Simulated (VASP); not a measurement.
# Sb in VASP: further runs

The runs below take Sb through single point, with PBE+D3(BJ).

All numbers are computed with VASP 6.6.1; they aren't measurements. Logs are shortened: lines on timing, memory, paths and dates and some standing lists are left out, and cuts for length are marked.

### 1 The cell of the first run

The cell holds a slab with vacuum, 2 atoms: a = 4.078 Å, b = 4.078 Å, c = 28.000 Å, α = 90.00°, β = 90.00°, γ = 120.00°.

### 2 Single point, PBE+D3(BJ)

INCAR

```
SYSTEM = Sb
ALGO = Normal
DIPOL = 0.5 0.5 0.500
EDIFF = 1E-6
ENCUT = 400
GGA = PE
GGA_COMPAT = .False.
IDIPOL = 3
ISIF = 2
ISMEAR = -5
IVDW = 12
LASPH = .True.
LCHARG = .False.
LDIPOL = .True.
LREAL = .False.
LWAVE = .False.
NBANDS = 12
NELM = 120
NELMDL = -8
PREC = Accurate
SIGMA = 0.02
```

KPOINTS

```
k-points
0
Gamma
  9 9 1
  0 0 0
```

POSCAR

```
Sb
1.0
    4.0779308102      0.0000000000      0.0000000000
   -2.0389654051      3.5315916765      0.0000000000
    0.0000000000      0.0000000000     28.0000000000
Sb
2
Direct
    0.3333333333      0.6666666667      0.5293639124
    0.6666666667      0.3333333333      0.4706360876
```

Potentials or basis: VASP PAW PBE potentials, release 64 (Sb).

On the command line:

```sh
cat potpaw_PBE.64/Sb/POTCAR > POTCAR
mpirun -np 1 vasp_std > vasp.out
```

OUTCAR:

```text
SYSTEM = Sb
   EDIFF = 1E-6
   ENCUT = 400
   GGA = PE
   ISIF = 2
   ISMEAR = -5
   IVDW = 12
   LASPH = .True.
   LREAL = .False.
   NELM = 120
   NELMDL = -8
   PREC = Accurate
 IVDW          = 12

 ion  position               nearest neighbor table
   1  0.333  0.667  0.529-   2 2.87   2 2.87   2 2.87
   2  0.667  0.333  0.471-   1 2.87   1 2.87   1 2.87

  LATTYP: Found a hexagonal cell.
 ALAT       =     4.0779308102
 C/A-ratio  =     6.8662273352

  Lattice vectors:

 A1 = (   4.0779308102,   0.0000000000,   0.0000000000)
 A2 = (  -2.0389654051,   3.5315916765,   0.0000000000)
 A3 = (   0.0000000000,   0.0000000000,  28.0000000000)

Analysis of symmetry for initial positions (statically):
=====================================================================
 Subroutine PRICEL returns:
 Original cell was already a primitive cell.

 Routine SETGRP: Setting up the symmetry group for a
 hexagonal supercell.

 Subroutine GETGRP returns: Found 12 space group operations
 (whereof 12 operations were pure point group operations)
 out of a pool of 24 trial point group operations.

The static configuration has the point symmetry D_3d.

Analysis of symmetry for dynamics (positions and initial velocities):
=====================================================================
 Subroutine PRICEL returns:
 Original cell was already a primitive cell.

 Routine SETGRP: Setting up the symmetry group for a
 hexagonal supercell.

 Subroutine GETGRP returns: Found 12 space group operations
 (whereof 12 operations were pure point group operations)
 out of a pool of 24 trial point group operations.

The dynamic configuration has the point symmetry D_3d.

 Subroutine INISYM returns: Found 12 space group operations
 (whereof 12 operations are pure point group operations),
 and found     1 'primitive' translations

----------------------------------------------------------------------------------------

                                     Primitive cell

  volume of cell :     403.2444

  direct lattice vectors                    reciprocal lattice vectors
     4.077930810  0.000000000  0.000000000     0.245222405  0.141579221  0.000000000
    -2.038965405  3.531591677  0.000000000     0.000000000  0.283158443  0.000000000
     0.000000000  0.000000000 28.000000000     0.000000000  0.000000000  0.035714286

  length of vectors
     4.077930810  4.077930810 28.000000000     0.283158443  0.283158443  0.035714286

  position of ions in fractional coordinates (direct lattice)
     0.333333333  0.666666667  0.529363912
     0.666666667  0.333333333  0.470636088

  ion indices of the primitive-cell ions
   primitive index   ion index
                 1           1
                 2           2
[... 81 lines left out ...]
     AMIX_MAG =   1.60;   BMIX_MAG =  1.00
  volume/ion in A,a.u.               =     201.62      1360.61
  Fermi-wavevector in a.u.,A,eV,Ry     =   0.477403  0.902161  3.100956  0.227914
  Thomas-Fermi vector in A             =   1.473318
   LORBIT       =      0    0 simple, 1 ext, 2 COOP (PROOUT), +10 PAW based schemes
   GGA     = PE    functional components
   LHFCALC =     F    Hartree Fock is set to
   AEXX    =    0.0000 exact exchange contribution
   IVDW    =    12    specifies the selected vdW correction
   LEPSILON=     F    determine dielectric tensor
   LRPA    =     F    only Hartree local field effects (RPA)
 non-spin polarized calculation
 Fermi weights with tetrahedron method with Bloechl corrections
  energy-cutoff  :      400.00
  volume of cell :      403.24
 maximum number of plane-waves:      7375
 NGX is ok and might be reduce to    28

 number of electron      10.0000000 magnetization

 number of electron       9.9999999 magnetization

 dipolmoment           0.000000      0.000000      0.000000 electrons x Angstroem

 Free energy of the ion-electron system (eV)
  ---------------------------------------------------
  ext. energy  EPLUGINS =         0.00000000
  ---------------------------------------------------
  free energy    TOTEN  =        -8.10012345 eV

  energy without entropy =       -8.10012345  energy(sigma->0) =       -8.10012345

 E-fermi :  -3.0593     XC(G=0):  -1.9452

 val. band max:       -3.0633385832   @ k =   0.0000   0.0000   0.0000
 cond. band min:      -1.8435329068   @ k =   0.3333   0.0000   0.0000
 fundamental gap:      1.2198056764
 Fermi energy:        -3.0592992085

 k-point     1 :       0.0000    0.0000    0.0000
  band No.  band energies     occupation
      1     -14.5145      2.00000
      2      -9.4422      2.00000
      3      -3.7729      2.00000
      4      -3.0633      2.00000
      5      -3.0633      2.00000
      6      -1.4380      0.00000
      7      -0.2566      0.00000
      8      -0.2566      0.00000
      9       1.1587      0.00000
     10       1.4318      0.00000
     11       1.8480      0.00000
     12       2.1162      0.00000
[... 151 lines left out ...]
 k-point    12 :       0.3333    0.3333    0.0000
  band No.  band energies     occupation
      1     -11.6232      2.00000
      2     -11.6232      2.00000
      3      -6.7122      2.00000
      4      -4.9359      2.00000
      5      -4.9359      2.00000
      6      -1.6558      0.00000
      7       0.4947      0.00000
      8       0.4947      0.00000
      9       3.4965      0.00000
     10       4.2552      0.00000
     11       4.2552      0.00000
     12       4.7124      0.00000

------------------------ aborting loop because EDIFF is reached ----------------------------------------

 vacuum level on the upper side and lower side of the slab       (xc-potential included)        -0.007        -0.007

 Edisp (eV)   -0.47102

 E8    (eV) :    -0.2345

  FORCE on cell =-STRESS in cart. coord.  units (eV):
  Direction    XX          YY          ZZ          XY          YZ          ZX
  --------------------------------------------------------------------------------------
  -------------------------------------------------------------------------------------
  Total      -0.03879    -0.03879     0.17171     0.00000    -0.00000     0.00000
  in kB      -0.15410    -0.15410     0.68223     0.00000    -0.00000     0.00000
  external pressure =        0.12 kB  Pullay stress =        0.00 kB

 VOLUME and BASIS-vectors are now :
 -----------------------------------------------------------------------------
  energy-cutoff  :      400.00
  volume of cell :      403.24
      direct lattice vectors                 reciprocal lattice vectors
     4.077930810  0.000000000  0.000000000     0.245222405  0.141579221  0.000000000
    -2.038965405  3.531591677  0.000000000     0.000000000  0.283158443  0.000000000
     0.000000000  0.000000000 28.000000000     0.000000000  0.000000000  0.035714286

 POSITION                                       TOTAL-FORCE (eV/Angst)
 -----------------------------------------------------------------------------------
     -0.00000      2.35439     14.82219         0.000000      0.000000      0.107917
      2.03897      1.17720     13.17781        -0.000000      0.000000     -0.107917
 -----------------------------------------------------------------------------------
    total drift:                               -0.000000     -0.000000     -0.000000

  FREE ENERGIE OF THE ION-ELECTRON SYSTEM (eV)
  ---------------------------------------------------
  free  energy   TOTEN  =        -8.5711460732 eV

  energy  without entropy=       -8.5711460732  energy(sigma->0) =       -8.57114607

 vacuum level on the upper side and lower side of the slab         1.702         1.702
```

OSZICAR:

```text
N       E                     dE             d eps       ncg     rms          rms(c)
DAV:   1     0.505493180754E+02    0.50549E+02   -0.22001E+03   288   0.412E+02
DAV:   2    -0.345881782864E+01   -0.54008E+02   -0.46800E+02   468   0.780E+01
DAV:   3    -0.801857482321E+01   -0.45598E+01   -0.45225E+01   376   0.291E+01
[... 14 lines left out ...]
DAV:  18    -0.810010842487E+01   -0.20083E-04   -0.11295E-06   364   0.256E-03    0.440E-04
DAV:  19    -0.810011502125E+01   -0.65964E-05   -0.23042E-07   408   0.111E-03    0.395E-04
DAV:  20    -0.810012071095E+01   -0.56897E-05   -0.15269E-07   332   0.839E-04    0.221E-04
DAV:  21    -0.810012274626E+01   -0.20353E-05   -0.50265E-08   316   0.463E-04    0.911E-05
DAV:  22    -0.810012344643E+01   -0.70017E-06   -0.11524E-08   304   0.217E-04
   1 F= -.85711461E+01 E0= -.85711461E+01  d E =0.000000E+00
```

stdout:

```text
POSCAR found type information on POSCAR Sb
 POSCAR found :  1 types and       2 ions
 scaLAPACK will be used
 LDA part: xc-table for (Slater+PW92), standard interpolation
 POSCAR, INCAR and KPOINTS ok, starting setup
 FFT: planning ... GRIDC
 FFT: planning ... GRID_SOFT
 FFT: planning ... GRID
 WAVECAR not read
 entering main loop
```

Wall time 1.7 min (1 thread of Intel Xeon (Emerald Rapids), shared host); peak memory 0.34 GiB.

Results:

```
Free energy                : -8.5711 eV
Largest force              : 0.108 eV/Å
Band gap on the k mesh     : 1.22 eV (least direct gap 1.63 eV)
Dispersion energy per atom : -0.236 eV
```

Forces in eV/Å, atoms in the order of the input:
```
Sb   0.000  0.000  0.108
Sb   0.000  0.000 -0.108
```

Caveat: spin-orbit coupling is left out, which moves the levels of the heavy elements.

### 3 Single point, PBE+D3(BJ)

This run uses another cell than the first one.

INCAR

```
PREC = Accurate
ENCUT = 400
EDIFF = 1E-6
ISMEAR = -5
SIGMA = 0.02
LREAL = F
LASPH = T
NELM = 120
ALGO = Normal
ISIF = 2
LWAVE = F
LCHARG = T
LDIPOL = T
IDIPOL = 3
DIPOL = 0.5 0.5 0.500
GGA = PE
IVDW = 12
LELF = T
LVHAR = T
LVACPOTAV = T
NBANDS = 12
GGA_COMPAT = F
NELMDL = -8
```

KPOINTS

```
regular mesh
0
Gamma
  9 9 1
```

POSCAR

```
Sb
1.0
    4.0686207281      0.0000000000      0.0000000000
   -2.0343103640      3.5235289089      0.0000000000
    0.0000000000      0.0000000000     28.0000000000
Sb
2
Direct
    0.3333333333      0.6666666667      0.5294640388
    0.6666666667      0.3333333333      0.4705359612
```

Potentials or basis: VASP PAW PBE potentials, release 64 (Sb).

On the command line:

```sh
cat potpaw_PBE.64/Sb/POTCAR > POTCAR
mpirun -np 1 vasp_std > vasp.out
```

Run time: 2.1 min. Hardware: 1 thread of Intel Xeon 8481C, shared host; peak memory 0.38 GiB.

The run converged. Its results:

```
Free energy                : -8.5717 eV
Largest force              : 0.087 eV/Å
Band gap on the k mesh     : 1.19 eV (least direct gap 1.64 eV)
Dispersion energy per atom : -0.237 eV
```

Forces in eV/Å, atoms in the order of the input:
```
Sb   0.000  0.000  0.087
Sb   0.000  0.000 -0.087
```

Levels at points of the mesh, in eV from the valence-band top:
```tsv
k point	band 2	band 3	band 4	band 5	band 6	band 7	band 8	band 9
(0.00, 0.00, 0.00)	-6.43	-0.77	0.00	0.00	1.64	2.80	2.80	4.18
```

Caveat: spin-orbit coupling is left out, which moves the levels of the heavy elements.

### 4 Single point, PBE+D3(BJ)

INCAR

```
PREC = Accurate ; ENCUT = 400
EDIFF = 1E-6 ; ISMEAR = 0
SIGMA = 0.1 ; LREAL = F
LASPH = T ; NELM = 120
ALGO = Normal ; ISIF = 2
LWAVE = F ; LCHARG = F
LDIPOL = T ; IDIPOL = 3
DIPOL = 0.5 0.5 0.500 ; GGA = PE
IVDW = 12 ; NBANDS = 12
GGA_COMPAT = F ; NELMDL = -8
```

KPOINTS

```
Automatic mesh
0
Gamma
  6 6 1
```

POSCAR

```
Sb
1.0
    4.0779308102      0.0000000000      0.0000000000
   -2.0389654051      3.5315916765      0.0000000000
    0.0000000000      0.0000000000     28.0000000000
Sb
2
Direct
    0.3333333333      0.6666666667      0.5293639124
    0.6666666667      0.3333333333      0.4706360876
```

On the command line:

```sh
cat potpaw_PBE.64/Sb/POTCAR > POTCAR
mpirun -np 1 vasp_std > vasp.out
```

Run time: 61 s. Hardware: 1 thread of Intel Xeon (Emerald Rapids), shared host; peak memory 0.34 GiB.

It converged, with:

| Item | Value |
| --- | --- |
| Free energy | -8.5526 eV |
| Largest force | 0.088 eV/Å |
| Band gap on the k mesh | 1.22 eV (least direct gap 1.62 eV) |
| Dispersion energy per atom | -0.236 eV |

Forces on the atoms (eV/Å):
```
Sb   0.000  0.000  0.088
Sb   0.000  0.000 -0.088
```

Levels at points of the mesh, in eV from the valence-band top:
| k point | band 2 | band 3 | band 4 | band 5 | band 6 | band 7 | band 8 | band 9 |
| --- | --- | --- | --- | --- | --- | --- | --- | --- |
| (0.00, 0.00, 0.00) | -6.38 | -0.71 | 0.00 | 0.00 | 1.62 | 2.81 | 2.81 | 4.21 |
| (0.50, 0.00, 0.00) | -7.86 | -3.05 | -1.61 | -1.56 | 1.59 | 2.37 | 3.55 | 4.99 |

Caveat: spin-orbit coupling is left out, which moves the levels of the heavy elements.

### 5 The runs side by side

| cell | k mesh | smearing | gap on the mesh (eV) | largest force (eV/Å) |
| --- | --- | --- | --- | --- |
| a = 4.078, b = 4.078, c = 28.000 Å, angles 90.0, 90.0, 120.0°, 2 atoms, atomic positions A | 9 × 9 × 1 | tetrahedron | 1.22 | 0.11 |
| a = 4.069, b = 4.069, c = 28.000 Å, angles 90.0, 90.0, 120.0°, 2 atoms, atomic positions B | 9 × 9 × 1 | tetrahedron | 1.19 | 0.09 |
| a = 4.078, b = 4.078, c = 28.000 Å, angles 90.0, 90.0, 120.0°, 2 atoms, atomic positions A | 6 × 6 × 1 | gaussian 0.1 eV | 1.22 | 0.09 |

Alike in all rows: task single point; level PBE+D3(BJ); potentials or basis VASP PAW PBE potentials, release 64 (Sb); no spin polarisation; cutoff (eV) 400.

Caveats: spin-orbit coupling is left out, which moves the levels of the heavy elements.

Absolute energies hang on the potentials; compare differences alone.
